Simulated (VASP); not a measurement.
A run of VASP 6.6.1:

INCAR

```
SYSTEM = AlAs
ALGO = Normal
EDIFF = 1E-7
EDIFFG = -0.002
ENCUT = 450
GGA = PS
GGA_COMPAT = .FALSE.
IBRION = 2
ISIF = 2
ISMEAR = 0
LASPH = .TRUE.
LCHARG = .FALSE.
LREAL = .FALSE.
LWAVE = .FALSE.
NELM = 120
NELMIN = 4
NSW = 60
PREC = Accurate
SIGMA = 0.02
```

Contents of KPOINTS:

```
k-points
0
G
  8 8 8
  0 0 0
```

POSCAR

```
AlAs
1.0
    0.0144556625      2.8512163492      2.8231936349
    2.8512163492      0.0144556625      2.8231936349
    2.8656720117      2.8656720117      0.0000000000
Al As
1 1
Direct
    0.0008041922      0.0008041922     -0.0008041922
    0.2491958078      0.2491958078      0.2508041922
```

Potentials or basis: VASP PAW PBE potentials, release 64 (Al, As).

Command:

```bash
$ cat potpaw_PBE.64/Al/POTCAR potpaw_PBE.64/As/POTCAR > POTCAR
$ mpirun -np 1 vasp_std > vasp.out
```

Hardware: 1 thread of Oxide Virtual Turin-like Processor, with other jobs on the host.

Question: Estimate the wall time of this run.

Answer: Run time: 25 s on 1 thread of Oxide Virtual Turin-like Processor, on a shared host, peak memory 0.14 GiB. Counts: scf iterations 17, k points 95, ion steps 2.
